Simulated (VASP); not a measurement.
A run of VASP 6.6.1 is set up as follows.

Contents of INCAR:

```
SYSTEM = Al2Ru
ALGO     = Fast           ! electronic algorithm
EDIFF    = 1E-7           ! SCF threshold, eV
EDIFFG   = -0.001         ! ionic threshold
ENCUT    = 600            ! plane-wave cutoff, eV
IBRION   = 2              ! ionic algorithm
ISIF     = 4              ! what is computed and relaxed
ISMEAR   = -1             ! smearing method
LASPH    = .True.         ! aspherical terms in the spheres
LCHARG   = .False.        ! write CHGCAR
LREAL    = .False.        ! projectors in reciprocal space
LWAVE    = .False.        ! write WAVECAR
NELM     = 60             ! most SCF steps
NSW      = 80             ! ionic steps
PREC     = Accurate       ! precision mode
SIGMA    = 0.15           ! smearing width, eV
```

The input KPOINTS:

```
k-points
0
Gamma
  18 18 18
  0 0 0
```

POSCAR

```
Al2Ru
1.0
   -1.5405762813      1.5405762813      4.1429767571
    1.5405762813     -1.5405762813      4.1429767571
    1.5405762813      1.5405762813     -4.1429767571
Al Ru
2 1
Direct
    0.6589200173      0.6589200173      0.0000000000
    0.3410799827      0.3410799827      0.0000000000
    0.0000000000      0.0000000000      0.0000000000
```

Potentials or basis: VASP PAW LDA potentials, release 64 (Al, Ru_pv).

Launch:

```bash
$ cat potpaw_LDA.64/Al/POTCAR potpaw_LDA.64/Ru_pv/POTCAR > POTCAR
$ mpirun -np 1 vasp_std > vasp.out
```

(1) What does it give for the band gap on the k mesh?

Answers

(1) zero (bands 10 and 11 overlap by 0.19 eV).

Time and hardware: the LDA cell relaxation behind this (3 atoms in its input) took 26 min of wall time on one MPI rank of AMD EPYC 9R45 (Zen 5). The host was shared with other jobs, which can slow a run.
